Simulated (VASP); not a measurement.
Runs of VASP 6.6.1 on GaP. The structure is that of space group P-6m2 (No. 187), or close to it. The cells are those of the table. 

```tsv
cell	gap on the mesh (eV)
a = 3.783, b = 3.783, c = 28.000 Å, angles 90.0, 90.0, 120.0°, 2 atoms	1.99
a = 3.979, b = 3.979, c = 28.000 Å, angles 90.0, 90.0, 120.0°, 2 atoms	0.63
a = 3.733, b = 3.733, c = 28.000 Å, angles 90.0, 90.0, 120.0°, 2 atoms	2.28
a = 3.881, b = 3.881, c = 28.000 Å, angles 90.0, 90.0, 120.0°, 2 atoms	(a)
```

Alike in all rows: task single point; level LDA; potentials or basis VASP PAW LDA potentials, release 64 (Ga_d, P); no spin polarisation; k mesh 9 × 9 × 1; cutoff (eV) 400; smearing gaussian 0.02 eV.

Task: Estimate the missing entries.

Result: (a) 1.29.

Caveats: semilocal functionals underestimate gaps, and a narrow one can read as zero (at least some runs).

A k mesh can miss the band edges, and the runs leave out spin-orbit coupling on Ga.

Run times: 4 timed runs behind this (LDA single point; inputs of 2 atoms) took 19 to 87 s of wall time each, on one MPI rank of Intel Xeon (Emerald Rapids) or Intel Xeon 8481C. Launch command: `mpirun -np 1 vasp_std > vasp.out`. The hosts were shared, so the times are rough.
